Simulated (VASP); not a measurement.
Here is a VASP 6.6.1 calculation.

Contents of INCAR:

```
PREC = Accurate ; ENCUT = 500
EDIFF = 1E-7 ; ISMEAR = 0
SIGMA = 0.1 ; LREAL = F
LASPH = T ; NELM = 200
ALGO = Normal ; ISIF = 3
LWAVE = F ; LCHARG = F
GGA = PE ; IBRION = 2
NSW = 100 ; EDIFFG = -0.01
GGA_COMPAT = F ; NELMIN = 4
LMAXMIX = 6
```

The input KPOINTS:

```
regular mesh
0
Gamma
  14 14 6
```

Contents of POSCAR:

```
Dy3Br
1.0
    1.9146641969     -2.9820466180      0.0000000000
    1.9146641969      2.9820466180      0.0000000000
    0.0000000000      0.0000000000     10.3530380497
Dy Br
3 1
Direct
    0.5000000000      0.5000000000      0.7674849846
    0.0000000000      0.0000000000      0.5000000000
    0.5000000000      0.5000000000      0.2325150154
    0.0000000000      0.0000000000      0.0000000000
```

Potentials or basis: VASP PAW PBE potentials, release 64 (Dy_3, Br), 4f in core.

Launch:

```console
$ cat potpaw_PBE.64/Dy_3/POTCAR potpaw_PBE.64/Br/POTCAR > POTCAR
$ mpirun -np 1 vasp_std > vasp.out
```

What does it give for the band gap on the k mesh?

Zero (bands 17 and 18 overlap by 1.44 eV).

Predict the space group after relaxing (to 0.1 Å).

Cmmm (No. 65).

Predict the relaxed cell.

a = 3.554 Å, b = 3.554 Å, c = 10.349 Å, α = 90.00°, β = 90.00°, γ = 114.68°.

Final structure:
```
CELL_PARAMETERS angstrom
1.91789 -2.99184 0.00000
1.91789 2.99184 0.00000
0.00000 0.00000 10.34912
ATOMIC_POSITIONS crystal
Dy 0.50000 0.50000 0.76745
Dy 0.00000 0.00000 0.50000
Dy 0.50000 0.50000 0.23255
Br 0.00000 0.00000 0.00000
```

Caveat: spin-orbit coupling is left out, which moves the levels of the heavy elements; the 4f electrons are frozen in the core, so they carry no moment and show no levels; the run has no spin polarisation. Spin polarisation is off, so any magnetic state and its effect on volume and gap are missing.

Timing: the PBE cell relaxation behind this (4 atoms in its input) took 11 min on one MPI rank of Intel Xeon 6975P-C (Granite Rapids). The host was shared, so the time is rough.
